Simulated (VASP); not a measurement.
Here is a VASP 6.6.1 calculation.

The input INCAR:

```
SYSTEM = GaP
  PREC = Accurate
  ENCUT = 500
  EDIFF = 1E-6
  ISMEAR = 0
  SIGMA = 0.01
  LREAL = .FALSE.
  LASPH = .TRUE.
  NELM = 120
  ALGO = Normal
  ISIF = 2
  LWAVE = .FALSE.
  LCHARG = .TRUE.
  GGA = CA
  LELF = .TRUE.
  LVHAR = .TRUE.
  NBANDS = 16
  GGA_COMPAT = .FALSE.
```

KPOINTS

```
Automatic mesh
0
G
  8 8 8
  0 0 0
```

File POSCAR:

```
GaP
1.0
    0.0000000000      2.5581497127      2.5581497127
    2.5581497127      0.0000000000      2.5581497127
    2.5581497127      2.5581497127      0.0000000000
Ga P
1 1
Direct
    0.0000000000      0.0000000000      0.0000000000
    0.7500000000      0.7500000000      0.7500000000
```

Potentials or basis: VASP PAW LDA potentials, release 64 (Ga_d, P).

Launch:

```console
$ cat potpaw_LDA.64/Ga_d/POTCAR potpaw_LDA.64/P/POTCAR > POTCAR
$ mpirun -np 1 vasp_std > vasp.out
```

Q: Predict the band gap on the k mesh.

A: 1.05 eV (least direct gap 3.26 eV).

Q: Predict the pressure.

A: 20.1 GPa.

Caveat: the cell stands under pressure. A k mesh can miss the band edges.

Cost: the LDA single point behind this (2 atoms in its input) needed 8.4 s of wall time on one MPI rank of Intel Xeon 8481C. The host was shared with other jobs, which can slow a run.
